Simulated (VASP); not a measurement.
Write the native input for VASP 6.6.1 that does the following.

```yaml
Task: single point
Functional: PBE
Potentials_or_basis: VASP PAW PBE potentials, release 64 (Cu, I)
Cutoff: 600 eV
k_mesh: 6 × 6 × 6
Occupations: gaussian, width 0.1 eV
Spin: no spin polarisation
Dipole_correction: no
Further_INCAR_settings: ALGO = Normal; EDIFF = 1e-06; NBANDS = 16
```

The structure of CuI lies in POSCAR:

```
CuI
1.0
    0.0000000000      3.0315000000      3.0315000000
    3.0315000000      0.0000000000      3.0315000000
    3.0315000000      3.0315000000      0.0000000000
Cu I
1 1
Direct
    0.2500000000      0.2500000000      0.2500000000
    0.0000000000      0.0000000000      0.0000000000
```

One way to write it, as run:

INCAR

```
SYSTEM = CuI
PREC = Accurate
ENCUT = 600
EDIFF = 1E-6
ISMEAR = 0
SIGMA = 0.1
LREAL = .FALSE.
LASPH = .TRUE.
NELM = 120
ALGO = Normal
ISIF = 2
LWAVE = .FALSE.
LCHARG = .TRUE.
GGA = PE
LELF = .TRUE.
LVHAR = .TRUE.
NBANDS = 16
GGA_COMPAT = .FALSE.
```

KPOINTS

```
Automatic mesh
0
G
  6 6 6
  0 0 0
```

Potentials or basis: VASP PAW PBE potentials, release 64 (Cu, I).

Run with:

```console
$ cat potpaw_PBE.64/Cu/POTCAR potpaw_PBE.64/I/POTCAR > POTCAR
$ mpirun -np 1 vasp_std > vasp.out
```

It gave:

```yaml
Pressure: 0.4 GPa
Band_gap_on_the_k_mesh: 1.14 eV
```

Caveat: spin-orbit coupling is left out, which moves the levels of the heavy elements.

Run time: 22 s on 1 thread of Intel Xeon 8481C (shared host), peak memory 0.21 GiB.
